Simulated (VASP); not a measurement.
## Ga3B2As: single point with PBE

The system is Ga3B2As.

```
Ga B As
1.0
     6.43310    0.00000    0.00000
    -3.21655    5.57123    0.00000
     0.00000    0.00000    2.63170
Ga B As
3 2 1
Direct
  0.50000 0.50000 0.50000
  0.50000 0.00000 0.50000
  0.00000 0.50000 0.50000
  0.66667 0.33333 0.00000
  0.33333 0.66667 0.00000
  0.00000 0.00000 0.00000
```

The cell was generated, and may not be a known phase.

```yaml
Program: VASP 6.6.1
Task: single point
Functional: PBE
Potentials_or_basis: VASP PAW PBE potentials, release 64 (Ga_d, B, As)
Cutoff: 520 eV
k_mesh: 3 × 3 × 6
Occupations: gaussian, width 0.1 eV
Spin: no spin polarisation
```

```yaml
Pressure: 0.1 GPa
Band_gap_on_the_k_mesh: zero (bands 25 and 26 overlap by 2.28 eV)
```

Stress tensor (GPa, compression positive):
```
0.02 0.00 0.00
0.00 0.02 0.00
0.00 0.00 0.37
```

Levels at points of the mesh, in eV from the Fermi level:
```tsv
k point	band 23	band 24	band 25	band 26	band 27	band 28
(0.00, 0.00, 0.00)	-1.44	-1.44	1.58	3.56	3.66	4.12
(0.00, 0.00, 0.50)	-3.96	-1.83	-1.83	-0.55	-0.55	0.84
```

Run time: 37 s on 1 thread of Intel(R) Xeon(R) Platinum 8488C (Sapphire Rapids) (shared host), peak memory 0.21 GiB.

Caveat: the k points lie up to 0.40 Å⁻¹ apart, too coarse for converged energies and pressures of a metal.
